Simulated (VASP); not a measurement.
Crystal: Si2PtN4.

```
Si Pt N
1.0
     4.66122    0.00000    0.00000
     0.00000    4.66122    0.00000
     0.00000    0.00000    4.72142
Si Pt N
2 1 4
Direct
  0.00000 0.50000 0.00000
  0.50000 0.00000 0.00000
  0.00000 0.00000 0.00000
  0.23815 0.76185 0.23519
  0.76185 0.76185 0.76481
  0.23815 0.23815 0.76481
  0.76185 0.23815 0.23519
```

The cell was generated, and may not be a known phase.

| Quantity | Value |
| --- | --- |
| Program | VASP 6.6.1 |
| Task | relaxation of cell and atoms |
| Functional | PBE |
| Potentials or basis | VASP PAW PBE potentials, release 64 (Si, Pt, N) |
| Cutoff | 600 eV |
| k mesh | 3 × 3 × 3 |
| Occupations | gaussian, width 0.15 eV |
| Spin | no spin polarisation |

At the start: pressure 11.3 GPa; volume 14.65 Å³/atom.

**Question.** Where does the relaxation end?

**Answer.** Over 22 steps the energy falls by 670.0 meV/atom and the volume is 14.78 Å³/atom (+0.8 %); space group P-42m (No. 111, to 0.1 Å) before and after.

Step by step:
| step | energy change (eV) | largest force (eV/Å) | pressure (GPa) | volume (Å³) |
| --- | --- | --- | --- | --- |
| 1 | 0.0000 | 3.6286 | 11.27 | 102.58 |
| 2 | -0.9054 | 2.9006 | -18.39 | 118.22 |
| 3 | -1.3905 | 2.3989 | -10.70 | 112.04 |
| 4 | -3.1452 | 2.2083 | -11.54 | 104.31 |
| 5 | -3.8318 | 2.1477 | -11.35 | 95.62 |
| 6 | -2.8208 | 2.2132 | 42.28 | 79.06 |
| 7 | -4.2885 | 1.1253 | 2.32 | 88.92 |
| 8 | -4.2897 | 1.0759 | 3.02 | 88.66 |
| 9 | -4.5071 | 0.4698 | 2.87 | 90.77 |
| 10 | -4.5836 | 0.4079 | 3.48 | 92.93 |
| 11 | -4.5368 | 0.7264 | -6.37 | 98.68 |
| 12 | -4.6146 | 0.3723 | -0.67 | 95.12 |
| 13 | -4.6417 | 0.2299 | -0.37 | 95.75 |
| 14 | -4.6593 | 0.0796 | 0.12 | 96.82 |
| 15 | -4.6633 | 0.1319 | 1.54 | 97.12 |
| 16 | -4.6634 | 0.1018 | 1.33 | 97.08 |
| 17 | -4.6662 | 0.1006 | 1.18 | 97.48 |
| 18 | -4.6728 | 0.1084 | 0.75 | 98.68 |
| 19 | -4.6790 | 0.1590 | -0.03 | 101.10 |
| 20 | -4.6792 | 0.1734 | -0.20 | 101.65 |
| 21 | -4.6828 | 0.1376 | -0.20 | 102.09 |
| 22 | -4.6898 | 0.0466 | -0.18 | 103.43 |

Final structure:
```cif
data_structure
_symmetry_space_group_name_H-M 'P 1'
_symmetry_Int_Tables_number 1
_cell_length_a 5.0247
_cell_length_b 5.0247
_cell_length_c 4.0965
_cell_angle_alpha 90.000
_cell_angle_beta 90.000
_cell_angle_gamma 90.000
_cell_volume 103.43
loop_
_atom_site_label
_atom_site_type_symbol
_atom_site_fract_x
_atom_site_fract_y
_atom_site_fract_z
_atom_site_occupancy
Si1 Si 0.00000 0.50000 0.00000 1
Si2 Si 0.50000 0.00000 0.00000 1
Pt1 Pt 0.00000 0.00000 0.00000 1
N1 N 0.26733 0.73267 0.12989 1
N2 N 0.73267 0.73267 0.87011 1
N3 N 0.26733 0.26733 0.87011 1
N4 N 0.73267 0.26733 0.12989 1
```

Caveat: the k points lie up to 0.51 Å⁻¹ apart in the final cell, too coarse for converged energies and pressures of a metal; the relaxation stopped at a loose force limit of 0.08 eV/Å, so its end isn't a converged minimum.

Timing: the PBE cell relaxation behind this (7 atoms in its input) took 7.6 min of wall time on one MPI rank of Intel Xeon (Emerald Rapids). Command: `mpirun -np 1 vasp_std > vasp.out`. The host was shared with other jobs.
